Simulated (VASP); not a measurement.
Here is a VASP 6.6.1 calculation.

File INCAR:

```
PREC = Accurate ; ENCUT = 400
EDIFF = 1E-6 ; ISMEAR = 0
SIGMA = 0.05 ; LREAL = F
LASPH = T ; NELM = 120
ALGO = Normal ; ISIF = 2
LWAVE = F ; LCHARG = F
GGA = PE ; IVDW = 12
NBANDS = 48 ; GGA_COMPAT = F
```

File KPOINTS:

```
Automatic mesh
0
Gamma
  2 2 2
```

POSCAR

```
Si
1.0
    0.0000000000      5.4300000000      5.4300000000
    5.4300000000      0.0000000000      5.4300000000
    5.4300000000      5.4300000000      0.0000000000
Si
17
Direct
    0.0061580110      0.0062963168     -0.0202596685
    0.1277982505      0.1274234807      0.1157242173
   -0.0141229282     -0.0151726519      0.4883133517
    0.1093366483      0.1089360958      0.6123246777
    0.0037489871      0.4992928177      0.0028616943
    0.1347444751      0.6197081952      0.1232387661
    0.0060451197      0.4763224678      0.5098276243
    0.1277176796      0.6122082873      0.6309918969
    0.4997310313      0.0035614180      0.0024527624
    0.6197926335      0.1347970534      0.1229780847
    0.4767248619      0.0057425414      0.5093878453
    0.6131786372      0.1268710866      0.6305200737
    0.5053853591      0.5054015654      0.0090360037
    0.6300701657      0.6298688766      0.1336023941
    0.4996554328      0.4988077348      0.5073073665
    0.6197489871      0.6194018416      0.6384517495
    0.8549958564      0.8545888582      0.3579890424
```

Potentials or basis: VASP PAW PBE potentials, release 64 (Si).

Run with:

```console
$ cat potpaw_PBE.64/Si/POTCAR > POTCAR
$ mpirun -np 1 vasp_std > vasp.out
```

(1) What does it give for the dispersion energy per atom?

(2) Estimate the pressure.

(3) Estimate the band gap on the k mesh.

Answers

(1) -0.332 eV.

(2) 2.0 GPa.

(3) zero (bands 34 and 35 overlap by 0.13 eV).

Caveat: the k points lie up to 0.50 Å⁻¹ apart.

The PBE+D3(BJ) single point behind this (17 atoms in its input) took 1.7 min on one MPI rank of Intel Xeon 8481C. The host was shared, so the time is rough.
